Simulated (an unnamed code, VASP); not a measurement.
**One calculation of AlN, two programs**

```
Al N
1.0
    -1.93121    1.93121    1.67025
     1.93121   -1.93121    1.67025
     1.93121    1.93121   -1.67025
Al N
1 1
Cartesian
  0.0000 0.0000 0.0000
  0.0000 0.0000 1.6702
```

Alike in both runs: task relaxation of cell and atoms; functional PBE; k mesh 5 × 5 × 5; occupations gaussian, width 0.15 eV; no spin polarisation.

```csv
,VASP,unnamed code
version,VASP 6.6.1,unnamed code
potentials or method,"VASP PAW PBE potentials, release 64 (Al, N), cutoff 600 eV","scalar-relativistic, plane waves, PAW"
valence electrons in the cell,8,8
```

|  | VASP | unnamed code | unnamed code less VASP |
| --- | --- | --- | --- |
| gap on the k mesh at the Fermi level, each at its own relaxed structure (eV) | 4.96 | 5.00 | +0.042 |
| relaxed volume (Å³/atom) | 8.42 | 8.44 | +0.023 |
| relaxed cell length with the largest relative difference (Å) | 2.872 | 2.878 | +0.0060 |

The k mesh is coarse, so the values compare programs but aren't converged. Noted on VASP's run: the volume moved by over 15 %.

Run times:

|  | VASP | unnamed code |
| --- | --- | --- |
| wall time | not given | 5.2 s |
| run on | 1 core | 1 thread |
| processor | Intel Xeon 6975P-C (Granite Rapids) | Arm Neoverse V1 |
| launch command | `mpirun -np 1 vasp_std > vasp.out` | `dft run input.yaml --threads 1 --pin off --max-ram 2560MiB --backend cpu --events-out ev --progress --plain --runs-dir out` |

Each time is that of a single run on a shared host, so it is rough. The unnamed code's time covers its whole relaxation, of 10 steps. The unnamed code was a development build. These times show the scale of the cost.
